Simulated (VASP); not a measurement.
Set up this calculation in VASP 6.6.1, as the native input.

- Task: single point
- Functional: PBEsol
- Potentials or basis: VASP PAW PBE potentials, release 64 (Tl_d)
- Cutoff: 520 eV
- k mesh: 9 × 9 × 6
- Occupations: gaussian, width 0.1 eV
- Spin: no spin polarisation
- Dipole correction: no
- Further INCAR settings: ALGO = Fast; EDIFF = 1e-06; NBANDS = 48

The structure of Tl lies in POSCAR:

```
Tl
1.0
    2.7785943695     -4.8126666215      0.0000000000
   -5.5571887390      0.0000000000      0.0000000000
    0.0000000000      0.0000000000     -6.4820111528
Tl
6
Direct
    0.3333333333      0.6666666667      0.2500000000
    0.3333333333      0.6666666667      0.7500000000
    1.0000000000      1.0000000000      0.5000000000
    1.0000000000      1.0000000000      0.0000000000
    0.6666666667      0.3333333333      0.2500000000
    0.6666666667      0.3333333333      0.7500000000
```

This isn't the form of Tl at room conditions, which is hcp.

These files were run (other wordings do the same):

INCAR

```
SYSTEM = Tl
PREC = Accurate
ENCUT = 520
EDIFF = 1E-6
ISMEAR = 0
SIGMA = 0.1
LREAL = .False.
LASPH = .True.
NELM = 60
ALGO = Fast
ISIF = 2
LWAVE = .False.
LCHARG = .False.
GGA = PS
NBANDS = 48
```

KPOINTS

```
Automatic mesh
0
Gamma
  9 9 6
  0 0 0
```

Potentials or basis: VASP PAW PBE potentials, release 64 (Tl_d).

The run is started by

```sh
$ cat potpaw_PBE.64/Tl_d/POTCAR > POTCAR
$ mpirun -np 1 vasp_std > vasp.out
```

Results of the run:

```json
{"Pressure": "-0.1 GPa", "Band gap on the k mesh": "zero (bands 39 and 40 overlap by 2.67 eV)"}
```

Caveat: the PAW data sets were made with another functional, which shifts forces and pressure a little; spin-orbit coupling is left out, which moves the levels of the heavy elements.

It took 4.4 min on 1 thread of Intel(R) Xeon(R) Platinum 8259CL CPU @ 2.50GHz (Skylake/Cascade Lake), on a shared host, peak memory 0.44 GiB.
